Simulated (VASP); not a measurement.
Wanted: the native input for a VASP 6.6.1 run.

| Property | Result |
| --- | --- |
| Task | relaxation of cell and atoms |
| Functional | PBE |
| Potentials or basis | VASP PAW PBE potentials, release 64 (Ni, N) |
| Cutoff | 600 eV |
| k mesh | 6 × 6 × 4 |
| Occupations | gaussian, width 0.1 eV |
| Spin | no spin polarisation |
| Dipole correction | no |
| Further INCAR settings | ALGO = Normal; EDIFF = 1e-07; IBRION = 2; EDIFFG = -0.04; NSW = 90; ISIF = 3 |

The structure of NiN2 lies in POSCAR:

```
NiN2
1.0
    3.2823001024      0.0000000000      0.0000000000
    0.0000000000      3.2823001024      0.0000000000
    0.0000000000      0.0000000000      4.7252489170
Ni N
2 4
Direct
    0.0000000000      0.0000000000      0.0000000000
    0.5000000000      0.5000000000      0.5000000000
    0.0000000000      0.5000000000      0.2030000000
    0.0000000000      0.5000000000      0.7030000000
    0.5000000000      0.0000000000      0.2970000000
    0.5000000000      0.0000000000      0.7970000000
```

One way to write it, as run:

INCAR

```
PREC = Accurate
ENCUT = 600
EDIFF = 1E-7
ISMEAR = 0
SIGMA = 0.1
LREAL = F
LASPH = T
NELM = 60
ALGO = Normal
ISIF = 3
LWAVE = F
LCHARG = F
GGA = PE
IBRION = 2
NSW = 90
EDIFFG = -0.04
```

KPOINTS

```
Automatic mesh
0
Gamma
  6 6 4
```

Potentials or basis: VASP PAW PBE potentials, release 64 (Ni, N).

Launch:

```console
$ cat potpaw_PBE.64/Ni/POTCAR potpaw_PBE.64/N/POTCAR > POTCAR
$ mpirun -np 1 vasp_std > vasp.out
```

It gave:

```yaml
Relaxed_volume: 8.44 Å³/atom
Relaxed_cell: a = 3.406 Å, b = 3.406 Å, c = 4.363 Å, α = 90.00°, β = 90.00°, γ = 90.00°
Space_group_after_relaxing_to_0.1_Å: I4/mmm (No. 139)
Energy_gained_by_relaxing: 108.8 meV/atom
Ionic_steps: 5
Pressure_after_relaxing: -0.2 GPa
Largest_force_after_relaxing: 0.007 eV/Å
Band_gap_on_the_k_mesh: zero (bands 20 and 21 overlap by 1.32 eV)
```

Caveat: the run has no spin polarisation.

It took 2.9 min on 1 thread of Intel(R) Xeon(R) 6975P-C (Granite Rapids), on a shared host, peak memory 0.19 GiB.
